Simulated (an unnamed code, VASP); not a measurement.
## K3Pb in VASP and in the unnamed code

```
K Pb
1.0
     0.00000    4.36215    4.36215
     4.36215    0.00000    4.36215
     4.36215    4.36215    0.00000
K Pb
3 1
Cartesian
  2.1811 2.1811 2.1811
  4.3621 4.3621 4.3621
  6.5432 6.5432 6.5432
  0.0000 0.0000 0.0000
```

Alike in both runs: task single point; functional PBE; k mesh 4 × 4 × 4; occupations gaussian, width 0.1 eV; no spin polarisation.

|  | VASP | unnamed code |
| --- | --- | --- |
| version | VASP 6.6.1 | unnamed code |
| potentials or method | VASP PAW PBE potentials, release 64 (K_sv, Pb_d) | scalar-relativistic, plane waves, PAW |
| plane-wave cutoff (eV) | 520 | 420 |
| valence electrons in the cell | 41 | 41 |

```tsv
	VASP	unnamed code	unnamed code less VASP
gap on the k mesh at the Fermi level (eV)	none	none	-
pressure (GPa)	1.1	1.1	+0.01
```

A gap of «none» marks a metal or a gap that the smearing closes.

Spin-orbit coupling is off throughout.

Time and hardware:

- unnamed code: 1.1 s of wall time on 1 thread of an AMD EPYC 9R45 (Zen 5), started by `dft run input.yaml --threads 1 --pin off --max-ram 2048MiB --backend cpu --events-out ev --progress --plain --runs-dir out`.

Each run was timed once on a host shared with other jobs, which can slow it. A run may also have computed things that aren't shown. The unnamed code was a development build.
